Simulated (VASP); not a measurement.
# Si17WN24 (a cell with a defect) in VASP: single point with PBEsol

Aim: the single point of Si17WN24 (a cell with a defect) with PBEsol.

Everything below comes from runs of VASP 6.6.1. Logs are shortened: lines on timing, memory, paths and dates and some standing lists are left out, and cuts for length are marked.

### 1 The cell of the first run

The cell holds a defect, 42 atoms: a = 7.625 Å, b = 7.625 Å, c = 8.731 Å, α = 90.00°, β = 90.00°, γ = 120.00°.

### 2 Single point, PBEsol

File INCAR:

```
PREC = Accurate
ENCUT = 520
EDIFF = 1E-6
ISMEAR = -1
SIGMA = 0.05
LREAL = Auto
LASPH = T
NELM = 120
ALGO = Normal
ISIF = 2
LWAVE = F
LCHARG = F
GGA = PS
ISYM = 0
NBANDS = 128
GGA_COMPAT = F
```

File KPOINTS:

```
Automatic mesh
0
Gamma
  1 1 1
  0.25 0.25 0.25
```

File POSCAR:

```
Si17WN24
1.0
    7.6247150000      0.0000000000      0.0000000000
   -3.8123570000      6.6031970000      0.0000000000
    0.0000000000      0.0000000000      8.7312990000
Si W N
17 1 24
Direct
    0.1689280000      0.7666270000      0.0841140000
    0.1644630000      0.7706210000      0.4174710000
    0.1689850000      0.7665190000      0.7508380000
    0.2274820000      0.4080780000      0.0747940000
    0.2276110000      0.4081810000      0.7605430000
    0.5909410000      0.8255990000      0.0837930000
    0.5979390000      0.8359660000      0.4174210000
    0.5910750000      0.8256590000      0.7509390000
    0.8340870000      0.2351720000      0.2528020000
    0.8343090000      0.2353220000      0.5818600000
    0.8215750000      0.2321260000      0.9173000000
    0.7596250000      0.5873570000      0.2491230000
    0.7596930000      0.5873240000      0.5855360000
    0.7629340000      0.5919540000      0.9173490000
    0.4130500000      0.1732840000      0.2500390000
    0.4132470000      0.1732000000      0.5850980000
    0.4036160000      0.1706400000      0.9174300000
    0.2850310000      0.4153370000      0.4178430000
    0.3291910000      0.6663530000      0.0839740000
    0.3404980000      0.6925960000      0.4176910000
    0.3292860000      0.6663500000      0.7512720000
    0.6714760000      0.3312980000      0.2506460000
    0.6716200000      0.3312290000      0.5838610000
    0.6629420000      0.3326460000      0.9172050000
    0.3342140000      0.0254610000      0.0837800000
    0.3203930000      0.0333170000      0.4175740000
    0.3344910000      0.0252800000      0.7513030000
    0.9688090000      0.3028570000      0.0819040000
    0.9775260000      0.2996990000      0.4173260000
    0.9689800000      0.3032400000      0.7529540000
    0.6936940000      0.6669150000      0.0834660000
    0.6661120000      0.6443160000      0.4174140000
    0.6941000000      0.6672530000      0.7512520000
    0.6783980000      0.9720200000      0.2487950000
    0.6786910000      0.9721640000      0.5859000000
    0.6682840000      0.9691570000      0.9173670000
    0.0219400000      0.7043360000      0.2508240000
    0.0220770000      0.7041520000      0.5840060000
    0.0247490000      0.6998460000      0.9174540000
    0.3140950000      0.3294410000      0.2224150000
    0.3146980000      0.3295680000      0.6131590000
    0.2964190000      0.3253830000      0.9176310000
```

Potentials or basis: VASP PAW PBE potentials, release 64 (Si, W_sv, N).

On the command line:

```console
cat potpaw_PBE.64/Si/POTCAR potpaw_PBE.64/W_sv/POTCAR potpaw_PBE.64/N/POTCAR > POTCAR
mpirun -np 1 vasp_std > vasp.out
```

OUTCAR:

```text
PREC = Accurate
   ENCUT = 520
   EDIFF = 1E-6
   ISMEAR = -1
   LREAL = Auto
   LASPH = T
   NELM = 120
   ISIF = 2
   GGA = PS
   ISYM = 0

 ion  position               nearest neighbor table
   1  0.169  0.767  0.084-  25 1.73  19 1.74  39 1.74  37 1.75   3 2.91   2 2.91   4 2.98   6 3.02
                            17 3.05  14 3.06  15 3.07  12 3.07
   2  0.164  0.771  0.417-  20 1.72  38 1.73  37 1.73  26 1.74   1 2.91   3 2.91  13 3.05  12 3.05
                            15 3.06  16 3.06   7 3.09  18 3.27
   3  0.169  0.767  0.751-  27 1.73  21 1.74  39 1.74  38 1.75   1 2.91   2 2.91   5 2.98   8 3.02
                            17 3.05  14 3.06  16 3.07  13 3.07
   4  0.227  0.408  0.075-  40 1.69  42 1.70  28 1.72  19 1.72   5 2.74   1 2.98   6 3.00  11 3.02
                            18 3.02   9 3.03  17 3.07
   5  0.228  0.408  0.761-  41 1.69  42 1.70  30 1.72  21 1.72   4 2.74   3 2.98   8 3.00  11 3.02
                            18 3.02  10 3.04  17 3.06
   6  0.591  0.826  0.084-  36 1.74  34 1.74  31 1.74  19 1.74   8 2.91   7 2.91   4 3.00   1 3.02
                            14 3.06  11 3.06  12 3.06   9 3.09
   7  0.598  0.836  0.417-  20 1.70  35 1.73  34 1.73  32 1.78  18 2.89   8 2.91   6 2.91   9 3.02
                            10 3.02   2 3.09  13 3.10  12 3.10
   8  0.591  0.826  0.751-  36 1.74  35 1.74  33 1.74  21 1.74   6 2.91   7 2.91   5 3.00   3 3.02
                            14 3.06  11 3.06  13 3.06  10 3.10
   9  0.834  0.235  0.253-  29 1.72  22 1.73  28 1.74  34 1.75  10 2.87  11 2.93  15 3.00  12 3.01
                             7 3.02   4 3.03   6 3.09
  10  0.834  0.235  0.582-  29 1.72  23 1.73  30 1.74  35 1.75   9 2.87  11 2.93  16 3.00  13 3.01
                             7 3.02   5 3.04   8 3.10
  11  0.822  0.232  0.917-  24 1.73  30 1.73  28 1.74  36 1.74  10 2.93   9 2.93  17 2.98  14 2.99
                             5 3.02   4 3.02   8 3.06   6 3.06
[... 9 lines left out ...]
                            10 3.00   2 3.06   3 3.07
  17  0.404  0.171  0.917-  24 1.73  42 1.74  27 1.74  25 1.74  16 2.90  15 2.90  11 2.98  14 3.00
                             1 3.05   3 3.05   5 3.06   4 3.07
  18  0.285  0.415  0.418-  40 1.88  41 1.88  20 1.94  29 2.05  32 2.53  16 2.88  15 2.88   7 2.89
                             5 3.02   4 3.02   2 3.27
  19  0.329  0.666  0.084-   4 1.72   1 1.74   6 1.74
  20  0.340  0.693  0.418-   7 1.70   2 1.72  18 1.94
  21  0.329  0.666  0.751-   5 1.72   3 1.74   8 1.74
  22  0.671  0.331  0.251-  12 1.72  15 1.72   9 1.73
  23  0.672  0.331  0.584-  13 1.72  16 1.72  10 1.73
  24  0.663  0.333  0.917-  11 1.73  14 1.73  17 1.73
  25  0.334  0.025  0.084-   1 1.73  17 1.74  15 1.75
  26  0.320  0.033  0.418-  16 1.74  15 1.74   2 1.74
  27  0.334  0.025  0.751-   3 1.73  17 1.74  16 1.75
  28  0.969  0.303  0.082-   4 1.72  11 1.74   9 1.74
  29  0.978  0.300  0.417-  10 1.72   9 1.72  18 2.05
  30  0.969  0.303  0.753-   5 1.72  11 1.73  10 1.74
  31  0.694  0.667  0.083-  14 1.74  12 1.74   6 1.74
  32  0.666  0.644  0.417-  13 1.78   7 1.78  12 1.78  18 2.53
  33  0.694  0.667  0.751-  14 1.73  13 1.74   8 1.74
  34  0.678  0.972  0.249-   7 1.73   6 1.74   9 1.75
  35  0.679  0.972  0.586-   7 1.73   8 1.74  10 1.75
  36  0.668  0.969  0.917-   8 1.74   6 1.74  11 1.74
  37  0.022  0.704  0.251-   2 1.73  12 1.74   1 1.75
  38  0.022  0.704  0.584-   2 1.73  13 1.74   3 1.75
  39  0.025  0.700  0.917-  14 1.74   3 1.74   1 1.74
  40  0.314  0.329  0.222-   4 1.69  15 1.72  18 1.88
  41  0.315  0.330  0.613-   5 1.69  16 1.72  18 1.88
  42  0.296  0.325  0.918-   5 1.70   4 1.70  17 1.74

IMPORTANT INFORMATION: All symmetrisations will be switched off!
NOSYMM: (Re-)initialisation of all symmetry stuff for point group C_1.

----------------------------------------------------------------------------------------

                                     Primitive cell

  volume of cell :     439.5990

  direct lattice vectors                    reciprocal lattice vectors
     7.624715000  0.000000000  0.000000000     0.131152443  0.075720887  0.000000000
    -3.812357000  6.603197000  0.000000000     0.000000000  0.151441794  0.000000000
     0.000000000  0.000000000  8.731299000     0.000000000  0.000000000  0.114530495

  length of vectors
     7.624715000  7.624714848  8.731299000     0.151441791  0.151441794  0.114530495

  position of ions in fractional coordinates (direct lattice)
     0.168928000  0.766627000  0.084114000
     0.164463000  0.770621000  0.417471000
     0.168985000  0.766519000  0.750838000
     0.227482000  0.408078000  0.074794000
     0.227611000  0.408181000  0.760543000
     0.590941000  0.825599000  0.083793000
[... 34 lines left out ...]
     0.314698000  0.329568000  0.613159000
     0.296419000  0.325383000  0.917631000

  ion indices of the primitive-cell ions
   primitive index   ion index
                 1           1
                 2           2
                 3           3
                 4           4
                 5           5
                 6           6
[... 34 lines left out ...]
                41          41
                42          42

----------------------------------------------------------------------------------------

 KPOINTS: Automatic mesh

Automatic generation of k-mesh.
 Grid dimensions read from file:
 generate k-points for:    1    1    1

 Generating k-lattice:

  Cartesian coordinates                     Fractional coordinates (reciprocal lattice)
     0.131152443  0.075720887  0.000000000     1.000000000 -0.000000000  0.000000000
     0.000000000  0.151441794  0.000000000     0.000000000  1.000000000  0.000000000
     0.000000000  0.000000000  0.114530495     0.000000000  0.000000000  1.000000000

  Length of vectors
     0.151441791  0.151441794  0.114530495

  Shift w.r.t. Gamma in fractional coordinates (k-lattice)
     0.250000000  0.250000000  0.250000000

 Subroutine IBZKPT returns following result:
 ===========================================

 Found      6 irreducible k-points:

 Following reciprocal coordinates:
            Coordinates               Weight
  0.250000  0.250000  0.250000      2.000000
 -0.250000  0.500000  0.250000      2.000000
  0.500000  0.250000  0.250000      2.000000
 -0.250000 -0.250000  0.250000      2.000000
  0.250000  0.500000  0.250000      2.000000
  0.500000 -0.250000  0.250000      2.000000
   k-points           NKPTS =      6   k-points in BZ     NKDIM =      6   number of bands    NBANDS=    128
   number of dos      NEDOS =    301   number of ions     NIONS =     42
   total plane-waves  NPLWV = 252000
   dimension x,y,z NGX =    60 NGY =   60 NGZ =   70
   dimension x,y,z NGXF=   120 NGYF=  120 NGZF=  140
   ions per type =              17   1  24
   NGX,Y,Z   is equivalent  to a cutoff of  13.08, 13.08, 13.33 a.u.
   NGXF,Y,Z  is equivalent  to a cutoff of  26.16, 26.16, 26.66 a.u.
 SYSTEM =  unknown system
   PREC   = accura    normal or accurate (medium, high low for compatibility)
   ISTART =      0    job   : 0-new  1-cont  2-samecut
   ICHARG =      2    charge: 1-file 2-atom 10-const
   ISPIN  =      1    spin polarized calculation?
   LNONCOLLINEAR =      F non collinear calculations
   LSORBIT =      F    spin-orbit coupling
   LASPH  =      T    aspherical Exc in radial PAW
   ENCUT  =  520.0 eV  38.22 Ry    6.18 a.u.  14.18 14.18 16.23*2*pi/ulx,y,z
   NELM   =    120;   NELMIN=  2; NELMDL= -5     # of ELM steps
   EDIFF  = 0.1E-05   stopping-criterion for ELM
   LREAL  =      T    real-space projection
   EDIFFG = 0.1E-04   stopping-criterion for IOM
   NSW    =      0    number of steps for IOM
   IBRION =     -1    ionic relax: 0-MD 1-quasi-New 2-CG
   NFREE  =      0    steps in history (QN), initial steepest desc. (CG)
   ISIF   =      2    stress and relaxation
   ISYM   =      0    0-nonsym 1-usesym 2-fastsym
   POTIM  = 0.5000    time-step for ionic-motion
   TEBEG  =    0.0;   TEEND  =   0.0 temperature during run
   PSTRESS=    0.0 pullay stress
   NELECT =     202.0000    total number of electrons
   NUPDOWN=      -1.0000    fix difference up-down
   EMIN   =  10.00;   EMAX   =-10.00  energy-range for DOS
   EFERMI =   0.00;   METHOD = LEGACY
   ISMEAR =    -1;   SIGMA  =   0.05  broadening in eV -4-tet -1-fermi 0-gaus
   EFERMI_NEDOS =   21; number of points for ismear=-14 and -15
   IALGO  =     38    algorithm
   IMIX   =      4    mixing-type and parameters
     AMIX     =   0.40;   BMIX     =  1.00
     AMIX_MAG =   1.60;   BMIX_MAG =  1.00
  volume/ion in A,a.u.               =      10.47        70.63
  Fermi-wavevector in a.u.,A,eV,Ry     =   1.263300  2.387290 21.713892  1.595926
  Thomas-Fermi vector in A             =   2.396664
   LORBIT       =      0    0 simple, 1 ext, 2 COOP (PROOUT), +10 PAW based schemes
   GGA     = PS    functional components
   LHFCALC =     F    Hartree Fock is set to
   AEXX    =    0.0000 exact exchange contribution
   IVDW    =     0    specifies the selected vdW correction
   LEPSILON=     F    determine dielectric tensor
   LRPA    =     F    only Hartree local field effects (RPA)
 non-spin polarized calculation
  energy-cutoff  :      520.00
  volume of cell :      439.60
 maximum number of plane-waves:     11845
 NGX is ok and might be reduce to    60
   NGX = 29   NGY = 29   NGZ = 33

 number of electron     201.9999995 magnetization

 Free energy of the ion-electron system (eV)
  ---------------------------------------------------
  ext. energy  EPLUGINS =         0.00000000
  ---------------------------------------------------
  free energy    TOTEN  =      -364.02891170 eV

  energy without entropy =     -364.00886512  energy(sigma->0) =     -364.01888841

 E-fermi :   9.1847     XC(G=0): -11.1079

 val. band max:        9.0278844837   @ k =   0.5000  -0.2500   0.2500
 cond. band min:       9.3321485444   @ k =   0.5000   0.2500   0.2500
 fundamental gap:      0.3042640608
 Fermi energy:         9.1847440460

 k-point     1 :       0.2500    0.2500    0.2500
  band No.  band energies     occupation
      1     -66.2516      2.00000
      2     -31.1698      2.00000
      3     -30.6298      2.00000
      4     -30.2023      2.00000
      5     -10.9972      2.00000
      6     -10.5176      2.00000
[... 685 lines left out ...]
    112      12.3589      0.00000
    113      12.4017      0.00000
 [bands above 113 left out]

------------------------ aborting loop because EDIFF is reached ----------------------------------------

  FORCE on cell =-STRESS in cart. coord.  units (eV):
  Direction    XX          YY          ZZ          XY          YZ          ZX
  --------------------------------------------------------------------------------------
  -------------------------------------------------------------------------------------
  Total        8.3528438     13.4129393     18.4299344     -1.3762949     -0.0249135     -0.0555278
  in kB       30.4430537     48.8852467     67.1703548     -5.0160904     -0.0908006     -0.2023783
  external PRESSURE =      48.8328851 kB  Pullay stress =       0.0000000 kB

 VOLUME and BASIS-vectors are now :
 -----------------------------------------------------------------------------
  energy-cutoff  :      520.00
  volume of cell :      439.60
      direct lattice vectors                 reciprocal lattice vectors
     7.624715000  0.000000000  0.000000000     0.131152443  0.075720887  0.000000000
    -3.812357000  6.603197000  0.000000000     0.000000000  0.151441794  0.000000000
     0.000000000  0.000000000  8.731299000     0.000000000  0.000000000  0.114530495

 POSITION                                       TOTAL-FORCE (eV/Angst)
 -----------------------------------------------------------------------------------
     -1.63463      5.06219      0.73442         0.043469      0.121118      0.009217
     -1.68390      5.08856      3.64506        -0.091453      0.060002     -0.012459
     -1.63378      5.06148      6.55579         0.035478      0.113856     -0.011968
      0.17875      2.69462      0.65305         0.112854     -0.018715      0.038256
      0.17934      2.69530      6.64053         0.116240     -0.023667     -0.053313
      1.35828      5.45159      0.73162        -0.034600      0.025037     -0.020958
[... 34 lines left out ...]
      1.14305      2.17620      5.35367        -0.041755     -0.028242      0.275610
      1.01963      2.14857      8.01211        -0.018682      0.013061      0.007026
 -----------------------------------------------------------------------------------
    total drift:                               -0.001337     -0.005021     -0.001855

  FREE ENERGIE OF THE ION-ELECTRON SYSTEM (eV)
  ---------------------------------------------------
  free  energy   TOTEN  =      -364.0289116953 eV

  energy  without entropy=     -364.0088651186  energy(sigma->0) =     -364.01888841
```

Run time: 14 min. Hardware: 1 thread of Intel Xeon Platinum 8375C at 2.90GHz (Ice Lake), shared host; peak memory 0.67 GiB.

Results:

```
Free energy            : -364.0289 eV
Pressure               : 4.9 GPa
Largest force          : 0.300 eV/Å
Band gap on the k mesh : 0.30 eV
```

Forces in eV/Å, atoms in the order of the input:
```
Si   0.043  0.121  0.009
Si  -0.091  0.060 -0.012
Si   0.035  0.114 -0.012
Si   0.113 -0.019  0.038
Si   0.116 -0.024 -0.053
Si  -0.035  0.025 -0.021
Si  -0.003  0.121 -0.010
Si  -0.039  0.031  0.020
Si  -0.019 -0.112 -0.005
Si  -0.014 -0.112  0.028
Si  -0.025 -0.141  0.024
Si  -0.089 -0.025 -0.015
Si  -0.080 -0.024  0.037
Si  -0.102 -0.019  0.005
Si   0.001  0.018 -0.071
Si   0.011  0.012  0.060
Si   0.007 -0.001  0.026
W    0.178  0.005 -0.004
N   -0.021  0.066  0.013
N    0.057  0.147 -0.011
N   -0.007  0.075 -0.028
N    0.040 -0.027  0.041
N    0.028 -0.010 -0.025
N    0.001 -0.019  0.007
N   -0.024 -0.121  0.026
N   -0.081 -0.085 -0.007
N   -0.038 -0.118 -0.047
N   -0.105 -0.018 -0.046
N   -0.068 -0.063 -0.001
N   -0.094 -0.034  0.012
N    0.018 -0.020  0.006
N    0.043 -0.013 -0.008
N    0.016 -0.035 -0.016
N    0.011  0.083  0.040
N    0.007  0.077 -0.017
N    0.047  0.136  0.002
N    0.096 -0.006 -0.005
N    0.073 -0.010  0.033
N    0.072  0.012  0.001
N   -0.017 -0.033 -0.298
N   -0.042 -0.028  0.276
N   -0.019  0.013  0.007
```

Caveat: the PAW data sets were made with another functional, which shifts forces and pressure a little; spin-orbit coupling is left out, which moves the levels of the heavy elements.
